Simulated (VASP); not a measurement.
# LuMgH5 (P4/mmm) in VASP: a series of runs

LuMgH5 is run at these levels: PBEsol; tasks: single point, relaxation of cell and atoms.

All numbers are computed with VASP 6.6.1; they aren't measurements. Logs are shortened: lines on timing, memory, paths and dates and some standing lists are left out, and cuts for length are marked.

## (1) The cell of the first run

It takes space group P4/mmm (No. 123, tetragonal). The conventional cell has a = 3.497 Å, b = 3.497 Å, c = 4.664 Å, α = 90.00°, β = 90.00°, γ = 90.00°. Within 2.8 Å of Lu (site symmetry 4/mmm) lie 10 H at 2.08 to 2.33 Å. Mg (site symmetry 4/mmm) has 12 H at 2.12 to 2.47 Å within 2.8 Å. Within 2.8 Å of H (site symmetry 4/mmm) lie 8 H at 2.12 Å and 2 Lu at 2.33 Å and 4 Mg at 2.47 Å. H (site symmetry 2mm) has 2 Lu at 2.08 Å and 2 Mg at 2.12 Å and 8 H at 2.12 to 2.47 Å within 2.8 Å.

## (2) Single point, PBEsol

INCAR

```
SYSTEM = LuMgH5
ALGO = Normal
EDIFF = 1E-6
ENCUT = 520
GGA = PS
ISIF = 2
ISMEAR = -1
LASPH = .TRUE.
LCHARG = .FALSE.
LREAL = .FALSE.
LWAVE = .FALSE.
NBANDS = 25
NELM = 80
PREC = Accurate
SIGMA = 0.03
```

KPOINTS

```
k-points
0
G
  6 6 4
  0 0 0
```

POSCAR

```
LuMgH5
1.0
    3.4966960957      0.0000000000      0.0000000000
    0.0000000000      3.4966960957      0.0000000000
    0.0000000000      0.0000000000      4.6643867483
Lu Mg H
1 1 5
Direct
    0.0000000000      0.0000000000      0.5000000000
    0.5000000000      0.5000000000      0.0000000000
    0.0000000000      0.0000000000      0.0000000000
    0.5000000000      0.0000000000      0.7432196763
    0.0000000000      0.5000000000      0.7432196763
    0.5000000000      0.0000000000      0.2567803237
    0.0000000000      0.5000000000      0.2567803237
```

Potentials or basis: VASP PAW PBE potentials, release 64 (Lu, Mg, H).

The run is started by

```console
> cat potpaw_PBE.64/Lu/POTCAR potpaw_PBE.64/Mg/POTCAR potpaw_PBE.64/H/POTCAR > POTCAR
> mpirun -np 1 vasp_std > vasp.out
```

OUTCAR:

```text
SYSTEM = LuMgH5
   EDIFF = 1E-6
   ENCUT = 520
   GGA = PS
   ISIF = 2
   ISMEAR = -1
   LASPH = .TRUE.
   LREAL = .FALSE.
   NELM = 80
   PREC = Accurate

 ion  position               nearest neighbor table
   1  0.000  0.000  0.500-   4 2.08   5 2.08   6 2.08   7 2.08   5 2.08   7 2.08   4 2.08   6 2.08
                             3 2.33   3 2.33   2 3.40   2 3.40   2 3.40   2 3.40   2 3.40   2 3.40
   2  0.500  0.500  0.000-   4 2.12   5 2.12   6 2.12   7 2.12   4 2.12   6 2.12   5 2.12   7 2.12
                             1 3.40   1 3.40   1 3.40   1 3.40   1 3.40   1 3.40   1 3.40   1 3.40
   3  0.000  0.000  0.000-   1 2.33   1 2.33
   4  0.500  0.000  0.743-   1 2.08   1 2.08   2 2.12   2 2.12
   5  0.000  0.500  0.743-   1 2.08   1 2.08   2 2.12   2 2.12
   6  0.500  0.000  0.257-   1 2.08   1 2.08   2 2.12   2 2.12
   7  0.000  0.500  0.257-   1 2.08   1 2.08   2 2.12   2 2.12

  LATTYP: Found a simple tetragonal cell.
 ALAT       =     3.4966960957
 C/A-ratio  =     1.3339411320

  Lattice vectors:

 A1 = (   3.4966960957,   0.0000000000,   0.0000000000)
 A2 = (   0.0000000000,   3.4966960957,   0.0000000000)
 A3 = (   0.0000000000,   0.0000000000,   4.6643867483)

Analysis of symmetry for initial positions (statically):
=====================================================================
 Subroutine PRICEL returns:
 Original cell was already a primitive cell.

 Routine SETGRP: Setting up the symmetry group for a
 simple tetragonal supercell.

 Subroutine GETGRP returns: Found 16 space group operations
 (whereof 16 operations were pure point group operations)
 out of a pool of 16 trial point group operations.

The static configuration has the point symmetry D_4h.

Analysis of symmetry for dynamics (positions and initial velocities):
=====================================================================
 Subroutine PRICEL returns:
 Original cell was already a primitive cell.

 Routine SETGRP: Setting up the symmetry group for a
 simple tetragonal supercell.

 Subroutine GETGRP returns: Found 16 space group operations
 (whereof 16 operations were pure point group operations)
 out of a pool of 16 trial point group operations.

The dynamic configuration has the point symmetry D_4h.

 Subroutine INISYM returns: Found 16 space group operations
 (whereof 16 operations are pure point group operations),
 and found     1 'primitive' translations

----------------------------------------------------------------------------------------

                                     Primitive cell

  volume of cell :      57.0309

  direct lattice vectors                    reciprocal lattice vectors
     3.496696096  0.000000000  0.000000000     0.285984247  0.000000000  0.000000000
     0.000000000  3.496696096  0.000000000     0.000000000  0.285984247  0.000000000
     0.000000000  0.000000000  4.664386748     0.000000000  0.000000000  0.214390456

  length of vectors
     3.496696096  3.496696096  4.664386748     0.285984247  0.285984247  0.214390456

  position of ions in fractional coordinates (direct lattice)
     0.000000000  0.000000000  0.500000000
     0.500000000  0.500000000  0.000000000
     0.000000000  0.000000000  0.000000000
     0.500000000  0.000000000  0.743219676
     0.000000000  0.500000000  0.743219676
     0.500000000  0.000000000  0.256780324
     0.000000000  0.500000000  0.256780324

  ion indices of the primitive-cell ions
   primitive index   ion index
                 1           1
                 2           2
                 3           3
                 4           4
                 5           5
                 6           6
                 7           7

----------------------------------------------------------------------------------------

 KPOINTS: k-points

Automatic generation of k-mesh.
 Grid dimensions read from file:
 generate k-points for:    6    6    4

 Generating k-lattice:

  Cartesian coordinates                     Fractional coordinates (reciprocal lattice)
     0.047664041  0.000000000  0.000000000     0.166666667  0.000000000  0.000000000
     0.000000000  0.047664041  0.000000000     0.000000000  0.166666667  0.000000000
     0.000000000  0.000000000  0.053597614     0.000000000  0.000000000  0.250000000

  Length of vectors
     0.047664041  0.047664041  0.053597614

  Shift w.r.t. Gamma in fractional coordinates (k-lattice)
     0.000000000  0.000000000  0.000000000

 Subroutine IBZKPT returns following result:
 ===========================================

 Found     30 irreducible k-points:

 Following reciprocal coordinates:
            Coordinates               Weight
  0.000000  0.000000  0.000000      1.000000
  0.166667  0.000000  0.000000      4.000000
  0.333333  0.000000  0.000000      4.000000
  0.500000  0.000000  0.000000      2.000000
  0.166667  0.166667  0.000000      4.000000
  0.333333  0.166667  0.000000      8.000000
[... 16 lines left out ...]
  0.333333  0.000000  0.500000      4.000000
  0.500000  0.000000  0.500000      2.000000
 [... further k-points ...]
   k-points           NKPTS =     30   k-points in BZ     NKDIM =     30   number of bands    NBANDS=     25
   number of dos      NEDOS =    301   number of ions     NIONS =      7
   total plane-waves  NPLWV =  28224
   dimension x,y,z NGX =    28 NGY =   28 NGZ =   36
   dimension x,y,z NGXF=    56 NGYF=   56 NGZF=   72
   ions per type =               1   1   5
   NGX,Y,Z   is equivalent  to a cutoff of  13.31, 13.31, 12.83 a.u.
   NGXF,Y,Z  is equivalent  to a cutoff of  26.62, 26.62, 25.66 a.u.
 SYSTEM =  LuMgH5
   PREC   = accura    normal or accurate (medium, high low for compatibility)
   ISTART =      0    job   : 0-new  1-cont  2-samecut
   ICHARG =      2    charge: 1-file 2-atom 10-const
   ISPIN  =      1    spin polarized calculation?
   LNONCOLLINEAR =      F non collinear calculations
   LSORBIT =      F    spin-orbit coupling
   LASPH  =      T    aspherical Exc in radial PAW
   ENCUT  =  520.0 eV  38.22 Ry    6.18 a.u.   6.50  6.50  8.67*2*pi/ulx,y,z
   NELM   =     80;   NELMIN=  2; NELMDL= -5     # of ELM steps
   EDIFF  = 0.1E-05   stopping-criterion for ELM
   LREAL  =      F    real-space projection
   EDIFFG = 0.1E-04   stopping-criterion for IOM
   NSW    =      0    number of steps for IOM
   IBRION =     -1    ionic relax: 0-MD 1-quasi-New 2-CG
   NFREE  =      0    steps in history (QN), initial steepest desc. (CG)
   ISIF   =      2    stress and relaxation
   ISYM   =      2    0-nonsym 1-usesym 2-fastsym
   POTIM  = 0.5000    time-step for ionic-motion
   TEBEG  =    0.0;   TEEND  =   0.0 temperature during run
   PSTRESS=    0.0 pullay stress
   NELECT =      32.0000    total number of electrons
   NUPDOWN=      -1.0000    fix difference up-down
   EMIN   =  10.00;   EMAX   =-10.00  energy-range for DOS
   EFERMI =   0.00;   METHOD = LEGACY
   ISMEAR =    -1;   SIGMA  =   0.03  broadening in eV -4-tet -1-fermi 0-gaus
   EFERMI_NEDOS =   21; number of points for ismear=-14 and -15
   IALGO  =     38    algorithm
   IMIX   =      4    mixing-type and parameters
     AMIX     =   0.40;   BMIX     =  1.00
     AMIX_MAG =   1.60;   BMIX_MAG =  1.00
  volume/ion in A,a.u.               =       8.15        54.98
  Fermi-wavevector in a.u.,A,eV,Ry     =   1.350272  2.551645 24.806625  1.823235
  Thomas-Fermi vector in A             =   2.477791
   LORBIT       =      0    0 simple, 1 ext, 2 COOP (PROOUT), +10 PAW based schemes
   GGA     = PS    functional components
   LHFCALC =     F    Hartree Fock is set to
   AEXX    =    0.0000 exact exchange contribution
   IVDW    =     0    specifies the selected vdW correction
   LEPSILON=     F    determine dielectric tensor
   LRPA    =     F    only Hartree local field effects (RPA)
 non-spin polarized calculation
  energy-cutoff  :      520.00
  volume of cell :       57.03
 maximum number of plane-waves:      1570
 NGX is ok and might be reduce to    28

 number of electron      31.9999991 magnetization

 Free energy of the ion-electron system (eV)
  ---------------------------------------------------
  ext. energy  EPLUGINS =         0.00000000
  ---------------------------------------------------
  free energy    TOTEN  =       -25.46274348 eV

  energy without entropy =      -25.45984282  energy(sigma->0) =      -25.46129315

 E-fermi :   2.1363     XC(G=0): -10.6652

 val. band max:        2.1173842913   @ k =   0.5000   0.0000   0.2500
 cond. band min:       2.2131410557   @ k =   0.1667   0.0000   0.0000
 fundamental gap:      0.0957567644
 Fermi energy:         2.1362962634

 k-point     1 :       0.0000    0.0000    0.0000
  band No.  band energies     occupation
      1     -52.8251      2.00000
      2     -23.5666      2.00000
      3     -23.4652      2.00000
      4     -23.4652      2.00000
      5      -7.3609      2.00000
      6      -2.0576      2.00000
[... 17 lines left out ...]
     24      10.1774      0.00000
     25      12.5249      0.00000

 k-point     2 :       0.1667    0.0000    0.0000
  band No.  band energies     occupation
      1     -52.8226      2.00000
      2     -23.5544      2.00000
      3     -23.5467      2.00000
      4     -23.4596      2.00000
      5      -6.9907      2.00000
      6      -2.0235      2.00000
[... 17 lines left out ...]
     24      10.3948      0.00000
     25      12.6097      0.00000

 k-point     3 :       0.3333    0.0000    0.0000
  band No.  band energies     occupation
      1     -52.8177      2.00000
      2     -23.7051      2.00000
      3     -23.5298      2.00000
      4     -23.4484      2.00000
      5      -6.0124      2.00000
      6      -2.6223      2.00000
[... 552 lines left out ...]
 k-point    23 :       0.3333    0.0000    0.5000
  band No.  band energies     occupation
      1     -52.8175      2.00000
      2     -23.7026      2.00000
      3     -23.5525      2.00000
      4     -23.4476      2.00000
      5      -4.7083      2.00000
      6      -3.8138      2.00000
[... 17 lines left out ...]
     24      11.2334      0.00000
     25      13.0248      0.00000

 k-point    24 :       0.5000    0.0000    0.5000
  band No.  band energies     occupation
      1     -52.8151      2.00000
      2     -23.7792      2.00000
      3     -23.5390      2.00000
      4     -23.4420      2.00000
      5      -3.7531      2.00000
      6      -3.4777      2.00000
[... 17 lines left out ...]
     24      10.6764      0.00000
     25      13.1341      0.00000

 [... further k-points ...]
[... 5 lines left out ...]
  --------------------------------------------------------------------------------------
  -------------------------------------------------------------------------------------
  Total       -0.0161701     -0.0161701      0.0034581      0.0000000     -0.0000000      0.0000000
  in kB       -0.4542688     -0.4542688      0.0971499      0.0000000     -0.0000000      0.0000000
  external PRESSURE =      -0.2704625 kB  Pullay stress =       0.0000000 kB

 VOLUME and BASIS-vectors are now :
 -----------------------------------------------------------------------------
  energy-cutoff  :      520.00
  volume of cell :       57.03
      direct lattice vectors                 reciprocal lattice vectors
     3.496696096  0.000000000  0.000000000     0.285984247  0.000000000  0.000000000
     0.000000000  3.496696096  0.000000000     0.000000000  0.285984247  0.000000000
     0.000000000  0.000000000  4.664386748     0.000000000  0.000000000  0.214390456

 POSITION                                       TOTAL-FORCE (eV/Angst)
 -----------------------------------------------------------------------------------
      0.00000      0.00000      2.33219        -0.000000      0.000000      0.000000
      1.74835      1.74835      0.00000        -0.000000      0.000000      0.000000
      0.00000      0.00000      0.00000        -0.000000      0.000000      0.000000
      1.74835      0.00000      3.46666         0.000000     -0.000000      0.018001
      0.00000      1.74835      3.46666         0.000000      0.000000      0.018001
      1.74835      0.00000      1.19772        -0.000000     -0.000000     -0.018001
      0.00000      1.74835      1.19772        -0.000000     -0.000000     -0.018001
 -----------------------------------------------------------------------------------
    total drift:                               -0.000000     -0.000000      0.000000

  FREE ENERGIE OF THE ION-ELECTRON SYSTEM (eV)
  ---------------------------------------------------
  free  energy   TOTEN  =       -25.4627434809 eV

  energy  without entropy=      -25.4598428223  energy(sigma->0) =      -25.46129315
```

It took 45 s on 1 thread of AMD EPYC 7R43 (Zen 3), shared host; peak memory 0.18 GiB.

Results:

```
Free energy            : -25.4627 eV
Pressure               : 0.0 GPa
Largest force          : 0.018 eV/Å
Band gap on the k mesh : zero (bands 16 and 17 overlap by 3.33 eV)
```

Forces on the atoms (eV/Å):
```
Lu   0.000  0.000  0.000
Mg   0.000  0.000  0.000
H    0.000  0.000  0.000
H    0.000  0.000  0.018
H    0.000  0.000  0.018
H    0.000  0.000 -0.018
H    0.000  0.000 -0.018
```

Levels at points of the mesh, in eV from the Fermi level:
```csv
k point,band 12,band 13,band 14,band 15,band 16,band 17,band 18,band 19,band 20,band 21
"(0.00, 0.00, 0.00)",-3.80,-3.80,-3.27,-2.64,1.19,3.96,3.96,5.42,5.42,5.49
"(0.50, 0.00, 0.00)",-3.80,-3.80,-3.80,-1.94,-1.33,3.30,4.25,4.64,5.62,6.56
"(0.50, 0.50, 0.00)",-3.79,-3.59,-3.59,-3.21,-3.21,-1.80,4.90,5.85,6.46,6.46
"(0.00, 0.00, 0.50)",-3.79,-3.79,-3.32,-0.65,1.48,2.37,2.80,2.80,6.17,8.31
"(0.50, 0.00, 0.50)",-3.82,-3.79,-3.75,-3.54,1.53,3.04,3.54,3.78,5.57,6.24
"(0.50, 0.50, 0.50)",-3.83,-3.81,-2.49,-2.44,-2.44,-1.04,1.59,2.98,6.99,6.99
```

Caveat: the PAW data sets were made with another functional, which shifts forces and pressure a little; spin-orbit coupling is left out, which moves the levels of the heavy elements.

## (3) Relaxation of cell and atoms, PBEsol

This run uses another cell than the first one, of 11.21 Å³/atom.

INCAR

```
  ALGO = Normal
  EDIFF = 1E-6
  EDIFFG = -0.01
  ENCUT = 600
  GGA = PS
  IBRION = 2
  ISIF = 3
  ISMEAR = -1
  LASPH = T
  LCHARG = F
  LREAL = F
  LWAVE = F
  NELM = 60
  NSW = 100
  PREC = Accurate
  SIGMA = 0.03
```

KPOINTS

```
k-points
0
Gamma
  6 6 4
```

POSCAR

```
LuMgH5
1.0
    3.5578327200      0.0000000000      0.0000000000
    0.0000000000      3.5578327200      0.0000000000
    0.0000000000      0.0000000000      6.1991146600
Lu Mg H
1 1 5
Direct
    0.0000000000      0.0000000000      0.5000000000
    0.5000000000      0.5000000000      0.0000000000
    0.0000000000      0.0000000000      0.0000000000
    0.5000000000      0.0000000000      0.7047851500
    0.0000000000      0.5000000000      0.7047851500
    0.5000000000      0.0000000000      0.2952148500
    0.0000000000      0.5000000000      0.2952148500
```

Potentials or basis: VASP PAW PBE potentials, release 64 (Lu, Mg, H).

The run is started by

```console
> cat potpaw_PBE.64/Lu/POTCAR potpaw_PBE.64/Mg/POTCAR potpaw_PBE.64/H/POTCAR > POTCAR
> mpirun -np 1 vasp_std > vasp.out
```

Run time: 13 min. Hardware: 1 thread of AMD EPYC 7R43 (Zen 3), shared host; peak memory 0.22 GiB.

The run converged. Its results:

```
Free energy                           : -25.4671 eV
Relaxed volume                        : 8.17 Å³/atom
Relaxed cell                          : a = 3.501 Å, b = 3.501 Å, c = 4.666 Å, α = 90.00°, β = 90.00°, γ = 90.00°
Space group after relaxing (to 0.1 Å) : P4/mmm (No. 123)
Energy gained by relaxing             : 219.2 meV/atom
Ionic steps                           : 12
Pressure after relaxing               : -0.1 GPa
Largest force after relaxing          : 0.006 eV/Å
Band gap on the k mesh                : zero (bands 16 and 17 overlap by 3.32 eV)
```

Forces on the atoms (eV/Å):
```
Lu   0.000  0.000  0.000
Mg   0.000  0.000  0.000
H    0.000  0.000  0.000
H    0.000  0.000  0.006
H    0.000  0.000  0.006
H    0.000  0.000 -0.006
H    0.000  0.000 -0.006
```

Stress tensor (GPa, compression positive):
```
-0.16  0.00  0.00
 0.00 -0.16  0.00
 0.00  0.00 -0.02
```

Step by step:
| step | energy change (eV) | largest force (eV/Å) | pressure (GPa) | volume (Å³) |
| --- | --- | --- | --- | --- |
| 1 | 0.0000 | 0.0018 | -10.70 | 78.47 |
| 2 | -0.5043 | 0.2994 | -7.13 | 70.26 |
| 3 | -0.7840 | 0.7060 | 0.74 | 61.19 |
| 4 | -1.0462 | 0.6436 | 1.37 | 59.16 |
| 5 | -1.4037 | 0.3173 | 8.57 | 52.73 |
| 6 | -1.4981 | 0.1923 | -0.50 | 57.32 |
| 7 | -1.5151 | 0.0554 | 1.62 | 55.94 |
| 8 | -1.5319 | 0.0152 | 0.96 | 56.76 |
| 9 | -1.5336 | 0.0150 | -0.04 | 57.41 |
| 10 | -1.5340 | 0.0107 | -0.23 | 57.30 |
| 11 | -1.5338 | 0.0015 | 0.11 | 57.03 |
| 12 | -1.5341 | 0.0057 | -0.11 | 57.19 |

Final structure:
```xyz
7
Lattice="3.5013 0.0000 0.0000 0.0000 3.5013 0.0000 0.0000 0.0000 4.6655" Properties=species:S:1:pos:R:3 pbc="T T T"
Lu    0.0000    0.0000    2.3328
Mg    1.7506    1.7506    0.0000
H     0.0000    0.0000    0.0000
H     1.7506    0.0000    3.4691
H     0.0000    1.7506    3.4691
H     1.7506    0.0000    1.1965
H     0.0000    1.7506    1.1965
```

Levels at points of the mesh, in eV from the Fermi level:
```tsv
k point	band 14	band 15	band 16	band 17	band 18	band 19
(0.00, 0.00, 0.00)	-3.27	-2.63	1.18	3.95	3.95	5.40
(0.50, 0.00, 0.00)	-3.80	-1.93	-1.33	3.29	4.25	4.63
(0.50, 0.50, 0.00)	-3.60	-3.20	-3.20	-1.80	4.89	5.83
(0.00, 0.00, 0.50)	-3.31	-0.66	1.48	2.37	2.80	2.80
(0.50, 0.00, 0.50)	-3.76	-3.55	1.52	3.04	3.53	3.77
(0.50, 0.50, 0.50)	-2.49	-2.45	-2.45	-1.03	1.57	2.97
```

Caveat: the volume moved by over 15 % at a fixed basis, so the end points are rough; the PAW data sets were made with another functional, which shifts forces and pressure a little; spin-orbit coupling is left out, which moves the levels of the heavy elements.

The gap in the log of VASP goes by the Fermi energy; the results here count the filled bands.